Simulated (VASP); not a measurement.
The system is TePb.

```xyz
2
Lattice="0.0000 3.2679 3.2679 3.2679 0.0000 3.2679 3.2679 3.2679 0.0000" Properties=species:S:1:pos:R:3 pbc="T T T"
Te    3.2679    3.2679    3.2679
Pb    0.0000    0.0000    0.0000
```

Base run:

```yaml
Program: VASP 6.6.1
Functional: r2SCAN
Potentials_or_basis: VASP PAW PBE potentials, release 64 (Te, Pb_d)
Cutoff: 550 eV
k_mesh: 4 × 4 × 4
Occupations: gaussian, width 0.01 eV
Spin: no spin polarisation
```

Its results: band gap on the k mesh 1.09 eV; pressure 0.0 GPa.

Question: The run is repeated on the same cell with these changes: functional from r2SCAN to PBE; cutoff from 550 eV to 500 eV; k mesh from 4 × 4 × 4 to 8 × 8 × 8. What comes out?

Answer: Band gap on the k mesh 0.80 eV; pressure 0.6 GPa.

Several settings changed at once.

Caveats: spin-orbit coupling is left out, which moves the levels of the heavy elements; the PAW data sets were made with another functional, which shifts forces and pressure a little (at least some runs).

A k mesh can miss the band edges.

Wall-clock times with 2 atoms in the input: PBE single point, 25 s on one MPI rank of Intel Xeon (Emerald Rapids); r2SCAN single point, 55 s on one MPI rank of Intel Xeon 8481C. Launch command: `mpirun -np 1 vasp_std > vasp.out`. This isn't a like-for-like benchmark. The hosts were shared with other jobs, which can slow a run.
